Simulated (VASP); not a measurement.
# GaN in VASP: further runs

GaN is run at these levels: r2SCAN; tasks: single point.

Everything below comes from runs of VASP 6.6.1. Logs are shortened: lines on timing, memory, paths and dates and some standing lists are left out, and cuts for length are marked.

### 1 The cell of the first run

The cell holds a slab with vacuum, 2 atoms: a = 2.943 Å, b = 2.943 Å, c = 28.000 Å, α = 90.00°, β = 90.00°, γ = 120.00°.

### 2 Single point, r2SCAN

POSCAR reads:

```
GaN
1.0
    2.9430000000      0.0000000000      0.0000000000
   -1.4715000000      2.5487127634      0.0000000000
    0.0000000000      0.0000000000     28.0000000000
Ga N
1 1
Direct
    0.3333333333      0.6666666667      0.5051071429
    0.6666666667      0.3333333333      0.4948928571
```

INCAR.step1 reads:

```
ALGO = Normal
DIPOL = 0.5 0.5 0.500
EDIFF = 1E-5
ENCUT = 580
GGA = PE
GGA_COMPAT = False
IDIPOL = 3
ISMEAR = 0
LASPH = True
LCHARG = False
LDIPOL = True
LREAL = False
LWAVE = True
NBANDS = 16
NELM = 120
NELMDL = -8
PREC = Accurate
SIGMA = 0.02
```

INCAR.step2 reads:

```
ALGO = Normal
DIPOL = 0.5 0.5 0.500
EDIFF = 1E-6
ENCUT = 580
GGA_COMPAT = False
IDIPOL = 3
ISIF = 2
ISMEAR = 0
ISTART = 1
LASPH = True
LCHARG = False
LDIPOL = True
LMIXTAU = True
LREAL = False
LWAVE = False
METAGGA = R2SCAN
NBANDS = 16
NELM = 120
PREC = Accurate
SIGMA = 0.02
```

KPOINTS reads:

```
k-points
0
Gamma
  9 9 1
```

Potentials or basis: VASP PAW PBE potentials, release 64 (Ga_d, N).

On the command line:

```
$ cat potpaw_PBE.64/Ga_d/POTCAR potpaw_PBE.64/N/POTCAR > POTCAR
$ cp INCAR.step1 INCAR
$ mpirun -np 1 vasp_std > vasp.out
$ cp INCAR.step2 INCAR
$ mpirun -np 1 vasp_std > vasp.out
```

OUTCAR:

```text
EDIFF = 1E-6
   ENCUT = 580
   ISIF = 2
   ISMEAR = 0
   ISTART = 1
   LASPH = True
   LREAL = False
   METAGGA = R2SCAN
   NELM = 120
   PREC = Accurate

 ion  position               nearest neighbor table
   1  0.333  0.667  0.505-   2 1.72   2 1.72   2 1.72
   2  0.667  0.333  0.495-   1 1.72   1 1.72   1 1.72

  LATTYP: Found a hexagonal cell.
 ALAT       =     2.9430000000
 C/A-ratio  =     9.5141012572

  Lattice vectors:

 A1 = (   2.9430000000,   0.0000000000,   0.0000000000)
 A2 = (  -1.4715000000,   2.5487127634,   0.0000000000)
 A3 = (   0.0000000000,   0.0000000000,  28.0000000000)

Analysis of symmetry for initial positions (statically):
=====================================================================
 Subroutine PRICEL returns:
 Original cell was already a primitive cell.

 Routine SETGRP: Setting up the symmetry group for a
 hexagonal supercell.

 Subroutine GETGRP returns: Found  6 space group operations
 (whereof  6 operations were pure point group operations)
 out of a pool of 24 trial point group operations.

The static configuration has the point symmetry C_3v.

Analysis of symmetry for dynamics (positions and initial velocities):
=====================================================================
 Subroutine PRICEL returns:
 Original cell was already a primitive cell.

 Routine SETGRP: Setting up the symmetry group for a
 hexagonal supercell.

 Subroutine GETGRP returns: Found  6 space group operations
 (whereof  6 operations were pure point group operations)
 out of a pool of 24 trial point group operations.

The dynamic configuration has the point symmetry C_3v.

 Subroutine INISYM returns: Found  6 space group operations
 (whereof  6 operations are pure point group operations),
 and found     1 'primitive' translations

----------------------------------------------------------------------------------------

                                     Primitive cell

  volume of cell :     210.0241

  direct lattice vectors                    reciprocal lattice vectors
     2.943000000  0.000000000  0.000000000     0.339789331  0.196177461  0.000000000
    -1.471500000  2.548712763  0.000000000     0.000000000  0.392354923  0.000000000
     0.000000000  0.000000000 28.000000000     0.000000000  0.000000000  0.035714286

  length of vectors
     2.943000000  2.943000000 28.000000000     0.392354923  0.392354923  0.035714286

  position of ions in fractional coordinates (direct lattice)
     0.333333333  0.666666667  0.505107143
     0.666666667  0.333333333  0.494892857

  ion indices of the primitive-cell ions
   primitive index   ion index
                 1           1
                 2           2

----------------------------------------------------------------------------------------

 KPOINTS: k-points

Automatic generation of k-mesh.
 Grid dimensions read from file:
 generate k-points for:    9    9    1

 Generating k-lattice:

  Cartesian coordinates                     Fractional coordinates (reciprocal lattice)
     0.037754370  0.021797496  0.000000000     0.111111111  0.000000000  0.000000000
     0.000000000  0.043594991  0.000000000     0.000000000  0.111111111  0.000000000
     0.000000000  0.000000000  0.035714286     0.000000000  0.000000000  1.000000000

  Length of vectors
     0.043594991  0.043594991  0.035714286

  Shift w.r.t. Gamma in fractional coordinates (k-lattice)
     0.000000000  0.000000000  0.000000000

 Subroutine IBZKPT returns following result:
 ===========================================

 Found     12 irreducible k-points:

 Following reciprocal coordinates:
            Coordinates               Weight
  0.000000  0.000000  0.000000      1.000000
  0.111111  0.000000  0.000000      6.000000
  0.222222  0.000000  0.000000      6.000000
  0.333333  0.000000  0.000000      6.000000
  0.444444  0.000000  0.000000      6.000000
  0.111111  0.111111  0.000000      6.000000
  0.222222  0.111111  0.000000     12.000000
  0.333333  0.111111  0.000000     12.000000
  0.444444  0.111111  0.000000      6.000000
  0.222222  0.222222  0.000000      6.000000
  0.333333  0.222222  0.000000     12.000000
  0.333333  0.333333  0.000000      2.000000
   k-points           NKPTS =     12   k-points in BZ     NKDIM =     12   number of bands    NBANDS=     16
   number of dos      NEDOS =    301   number of ions     NIONS =      2
   total plane-waves  NPLWV = 129024
   dimension x,y,z NGX =    24 NGY =   24 NGZ =  224
   dimension x,y,z NGXF=    48 NGYF=   48 NGZF=  448
   ions per type =               1   1
   NGX,Y,Z   is equivalent  to a cutoff of  13.56, 13.56, 13.30 a.u.
   NGXF,Y,Z  is equivalent  to a cutoff of  27.11, 27.11, 26.60 a.u.
 SYSTEM =  unknown system
   PREC   = accura    normal or accurate (medium, high low for compatibility)
   ISTART =      1    job   : 0-new  1-cont  2-samecut
   ICHARG =      0    charge: 1-file 2-atom 10-const
   ISPIN  =      1    spin polarized calculation?
   LNONCOLLINEAR =      F non collinear calculations
   LSORBIT =      F    spin-orbit coupling
   LASPH  =      T    aspherical Exc in radial PAW
   ENCUT  =  580.0 eV  42.63 Ry    6.53 a.u.   5.78  5.78 54.98*2*pi/ulx,y,z
   NELM   =    120;   NELMIN=  2; NELMDL=  0     # of ELM steps
   EDIFF  = 0.1E-05   stopping-criterion for ELM
   LREAL  =      F    real-space projection
   EDIFFG = 0.1E-04   stopping-criterion for IOM
   NSW    =      0    number of steps for IOM
   IBRION =     -1    ionic relax: 0-MD 1-quasi-New 2-CG
   NFREE  =      0    steps in history (QN), initial steepest desc. (CG)
   ISIF   =      2    stress and relaxation
   ISYM   =      2    0-nonsym 1-usesym 2-fastsym
   POTIM  = 0.5000    time-step for ionic-motion
   TEBEG  =    0.0;   TEEND  =   0.0 temperature during run
   PSTRESS=    0.0 pullay stress
   NELECT =      18.0000    total number of electrons
   NUPDOWN=      -1.0000    fix difference up-down
   EMIN   =  10.00;   EMAX   =-10.00  energy-range for DOS
   EFERMI =   0.00;   METHOD = LEGACY
   ISMEAR =     0;   SIGMA  =   0.02  broadening in eV -4-tet -1-fermi 0-gaus
   EFERMI_NEDOS =   21; number of points for ismear=-14 and -15
   IALGO  =     38    algorithm
   IMIX   =      4    mixing-type and parameters
     AMIX     =   0.40;   BMIX     =  1.00
     AMIX_MAG =   1.60;   BMIX_MAG =  1.00
  volume/ion in A,a.u.               =     105.01       708.66
  Fermi-wavevector in a.u.,A,eV,Ry     =   0.721787  1.363980  7.088322  0.520977
  Thomas-Fermi vector in A             =   1.811584
   LORBIT       =      0    0 simple, 1 ext, 2 COOP (PROOUT), +10 PAW based schemes
   METAGGA = R2SCAN    functional components
   LHFCALC =     F    Hartree Fock is set to
   AEXX    =    0.0000 exact exchange contribution
   IVDW    =     0    specifies the selected vdW correction
   LEPSILON=     F    determine dielectric tensor
   LRPA    =     F    only Hartree local field effects (RPA)
 non-spin polarized calculation
 Gauss-broadening in eV      SIGMA  =   0.02
  energy-cutoff  :      580.00
  volume of cell :      210.02
 maximum number of plane-waves:      6693
 NGX is ok and might be reduce to    24
   NGX = 11   NGY = 11   NGZ =109

 number of electron      18.0000003 magnetization

 dipolmoment           0.000000      0.000000     -0.085133 electrons x Angstroem

 Free energy of the ion-electron system (eV)
  ---------------------------------------------------
  ext. energy  EPLUGINS =         0.00000000
  ---------------------------------------------------
  free energy    TOTEN  =       -20.05290610 eV

  energy without entropy =      -20.05290610  energy(sigma->0) =      -20.05290610

 E-fermi :  -3.6672     XC(G=0):  -1.6753

 val. band max:       -3.8095923643   @ k =   0.0000   0.0000   0.0000
 cond. band min:      -1.5102243462   @ k =   0.0000   0.0000   0.0000
 fundamental gap:      2.2993680181
 Fermi energy:        -3.6672121215

 k-point     1 :       0.0000    0.0000    0.0000
  band No.  band energies     occupation
      1     -21.5365      2.00000
      2     -18.0120      2.00000
      3     -18.0120      2.00000
      4     -17.3220      2.00000
      5     -17.3220      2.00000
      6     -16.8665      2.00000
[... 8 lines left out ...]
     15       2.6257      0.00000
     16       2.6473      0.00000

 k-point     2 :       0.1111    0.0000    0.0000
  band No.  band energies     occupation
      1     -21.3900      2.00000
      2     -18.0020      2.00000
      3     -17.9500      2.00000
      4     -17.3585      2.00000
      5     -17.3243      2.00000
      6     -16.8122      2.00000
[... 8 lines left out ...]
     15       2.8827      0.00000
     16       2.9817      0.00000

 k-point     3 :       0.2222    0.0000    0.0000
  band No.  band energies     occupation
      1     -21.0243      2.00000
      2     -17.9327      2.00000
      3     -17.7913      2.00000
      4     -17.4408      2.00000
      5     -17.3253      2.00000
      6     -16.6367      2.00000
[... 8 lines left out ...]
     15       3.6156      0.00000
     16       3.8748      0.00000

 k-point     4 :       0.3333    0.0000    0.0000
  band No.  band energies     occupation
      1     -20.6426      2.00000
      2     -17.7793      2.00000
      3     -17.6194      2.00000
      4     -17.5072      2.00000
      5     -17.3048      2.00000
      6     -16.2628      2.00000
[... 8 lines left out ...]
     15       4.8014      0.00000
     16       5.0414      0.00000
[... 96 lines left out ...]
 k-point    10 :       0.2222    0.2222    0.0000
  band No.  band energies     occupation
      1     -20.4858      2.00000
      2     -17.7729      2.00000
      3     -17.5676      2.00000
      4     -17.5104      2.00000
      5     -17.3045      2.00000
      6     -15.8966      2.00000
[... 8 lines left out ...]
     15       5.6132      0.00000
     16       5.9115      0.00000

 k-point    11 :       0.3333    0.2222    0.0000
  band No.  band energies     occupation
      1     -20.3323      2.00000
      2     -17.6678      2.00000
      3     -17.5699      2.00000
      4     -17.5056      2.00000
      5     -17.3034      2.00000
      6     -15.2743      2.00000
[... 8 lines left out ...]
     15       6.8900      0.00000
     16       7.4244      0.00000

 k-point    12 :       0.3333    0.3333    0.0000
  band No.  band energies     occupation
      1     -20.2793      2.00000
      2     -17.6164      2.00000
      3     -17.5577      2.00000
      4     -17.5417      2.00000
      5     -17.3290      2.00000
      6     -14.9623      2.00000
[... 8 lines left out ...]
     15       7.8503      0.00000
     16       8.0689      0.00000

------------------------ aborting loop because EDIFF is reached ----------------------------------------

 vacuum level on the upper side and lower side of the slab       (xc-potential included)        -1.004         1.012

  FORCE on cell =-STRESS in cart. coord.  units (eV):
  Direction    XX          YY          ZZ          XY          YZ          ZX
  --------------------------------------------------------------------------------------
  -------------------------------------------------------------------------------------
  Total       10.6731037     10.6731037     -0.1037497      0.0000000      0.0000000     -0.0000000
  in kB       81.4201926     81.4201926     -0.7914585      0.0000000      0.0000000     -0.0000000
  external PRESSURE =      54.0163089 kB  Pullay stress =       0.0000000 kB

 VOLUME and BASIS-vectors are now :
 -----------------------------------------------------------------------------
  energy-cutoff  :      580.00
  volume of cell :      210.02
      direct lattice vectors                 reciprocal lattice vectors
     2.943000000  0.000000000  0.000000000     0.339789331  0.196177461  0.000000000
    -1.471500000  2.548712763  0.000000000     0.000000000  0.392354923  0.000000000
     0.000000000  0.000000000 28.000000000     0.000000000  0.000000000  0.035714286

 POSITION                                       TOTAL-FORCE (eV/Angst)
 -----------------------------------------------------------------------------------
     -0.00000      1.69914     14.14300         0.000000     -0.000000     -0.295990
      1.47150      0.84957     13.85700        -0.000000      0.000000      0.295990
 -----------------------------------------------------------------------------------
    total drift:                               -0.000002      0.000002     -0.018961

  FREE ENERGIE OF THE ION-ELECTRON SYSTEM (eV)
  ---------------------------------------------------
  free  energy   TOTEN  =       -20.0529060988 eV

  energy  without entropy=      -20.0529060988  energy(sigma->0) =      -20.05290610

 vacuum level on the upper side and lower side of the slab         0.045         2.098
```

It took 8.5 min on 1 thread of Intel Xeon 8481C, shared host; peak memory 0.4 GiB.

Results:

```
Free energy            : -20.0529 eV
Largest force          : 0.296 eV/Å
Band gap on the k mesh : 2.30 eV
```

Forces in eV/Å, atoms in the order of the input:
```
Ga   0.000  0.000 -0.296
N    0.000  0.000  0.296
```

Levels at points of the mesh, in eV from the valence-band top:
| k point | band 5 | band 6 | band 7 | band 8 | band 9 | band 10 | band 11 | band 12 | band 13 | band 14 |
| --- | --- | --- | --- | --- | --- | --- | --- | --- | --- | --- |
| (0.00, 0.00, 0.00) | -13.51 | -13.06 | -4.30 | 0.00 | 0.00 | 2.30 | 4.03 | 4.54 | 5.29 | 5.85 |

Caveat: the PAW data sets were made with another functional, which shifts forces and pressure a little.

### 3 Single point, r2SCAN

POSCAR reads:

```
GaN
1.0
    2.9430000000      0.0000000000      0.0000000000
   -1.4715000000      2.5487127634      0.0000000000
    0.0000000000      0.0000000000     28.0000000000
Ga N
1 1
Direct
    0.3333333333      0.6666666667      0.5127500000
    0.6666666667      0.3333333333      0.4872500000
```

INCAR.step1 reads:

```
SYSTEM = GaN
PREC     = Accurate       ! precision mode
ENCUT    = 580            ! plane-wave cutoff, eV
ISMEAR   = 0              ! smearing method
SIGMA    = 0.02           ! smearing width, eV
LREAL    = .FALSE.        ! projectors in reciprocal space
LASPH    = .TRUE.         ! aspherical terms in the spheres
NELM     = 120            ! most SCF steps
LDIPOL   = .TRUE.       
IDIPOL   = 3            
DIPOL    = 0.5 0.5 0.500
NBANDS   = 16             ! bands
GGA      = PE             ! functional
ALGO     = Normal         ! electronic algorithm
EDIFF    = 1E-5           ! SCF threshold, eV
LWAVE    = .TRUE.         ! write WAVECAR
LCHARG   = .FALSE.        ! write CHGCAR
GGA_COMPAT= .FALSE.      
NELMDL   = -8
```

INCAR.step2 reads:

```
SYSTEM = GaN
PREC     = Accurate       ! precision mode
ENCUT    = 580            ! plane-wave cutoff, eV
EDIFF    = 1E-6           ! SCF threshold, eV
ISMEAR   = 0              ! smearing method
SIGMA    = 0.02           ! smearing width, eV
LREAL    = .FALSE.        ! projectors in reciprocal space
LASPH    = .TRUE.         ! aspherical terms in the spheres
NELM     = 120            ! most SCF steps
ALGO     = Normal         ! electronic algorithm
ISIF     = 2              ! what is computed and relaxed
LWAVE    = .FALSE.        ! write WAVECAR
LCHARG   = .FALSE.        ! write CHGCAR
LDIPOL   = .TRUE.       
IDIPOL   = 3            
DIPOL    = 0.5 0.5 0.500
METAGGA  = R2SCAN         ! meta-GGA
LMIXTAU  = .TRUE.       
NBANDS   = 16             ! bands
ISTART   = 1            
GGA_COMPAT= .FALSE.
```

KPOINTS reads:

```
Automatic mesh
0
G
  9 9 1
  0 0 0
```

Potentials or basis: VASP PAW PBE potentials, release 64 (Ga_d, N).

On the command line:

```
$ cat potpaw_PBE.64/Ga_d/POTCAR potpaw_PBE.64/N/POTCAR > POTCAR
$ cp INCAR.step1 INCAR
$ mpirun -np 1 vasp_std > vasp.out
$ cp INCAR.step2 INCAR
$ mpirun -np 1 vasp_std > vasp.out
```

Wall time 6.6 min (1 thread of Intel Xeon 8481C, shared host); peak memory 0.4 GiB.

It converged, with:

```
Free energy            : -19.5020 eV
Largest force          : 2.740 eV/Å
Band gap on the k mesh : 0.53 eV
```

Forces in eV/Å, atoms in the order of the input:
```
Ga   0.000  0.000 -2.740
N    0.000  0.000  2.740
```

Levels at points of the mesh, in eV from the valence-band top:
| k point | band 6 | band 7 | band 8 | band 9 | band 10 | band 11 | band 12 | band 13 |
| --- | --- | --- | --- | --- | --- | --- | --- | --- |
| (0.00, 0.00, 0.00) | -14.01 | -5.37 | 0.00 | 0.00 | 0.53 | 2.95 | 3.46 | 4.38 |

Caveat: semilocal functionals underestimate gaps, and a narrow one can read as zero; the PAW data sets were made with another functional, which shifts forces and pressure a little.
